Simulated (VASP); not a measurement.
Input of a VASP 6.6.1 run:

The input INCAR:

```
SYSTEM = CsBr
PREC = Accurate
ENCUT = 500
EDIFF = 1E-6
ISMEAR = 0
SIGMA = 0.01
LREAL = .False.
LASPH = .True.
NELM = 120
ALGO = Normal
ISIF = 2
LWAVE = .False.
LCHARG = .False.
GGA = PE
NBANDS = 15
GGA_COMPAT = .False.
```

KPOINTS

```
regular mesh
0
Gamma
  4 4 4
  0 0 0
```

Contents of POSCAR:

```
CsBr
1.0
    0.0000000000      4.1763895322      4.1763895322
    4.1763895322      0.0000000000      4.1763895322
    4.1763895322      4.1763895322      0.0000000000
Cs Br
1 1
Direct
    0.0000000000      0.0000000000      0.0000000000
    0.2500000000      0.2500000000      0.2500000000
```

Potentials or basis: VASP PAW PBE potentials, release 64 (Cs_sv, Br).

The run is started by

```sh
$ cat potpaw_PBE.64/Cs_sv/POTCAR potpaw_PBE.64/Br/POTCAR > POTCAR
$ mpirun -np 1 vasp_std > vasp.out
```

**Question.** Predict the pressure.

**Answer.** -0.3 GPa.

**Question.** Predict the band gap on the k mesh.

**Answer.** 3.89 eV (least direct gap 4.04 eV).

Caveat: the structure was generated, so it needn't be the stable form of CsBr; spin-orbit coupling is left out, which moves the levels of the heavy elements. A k mesh can miss the band edges.

Run time: the PBE single point behind this (2 atoms in its input) took 24 s (wall time) on one MPI rank of Intel Xeon Platinum 8375C (Ice Lake). The host was shared with other jobs, which can slow a run.
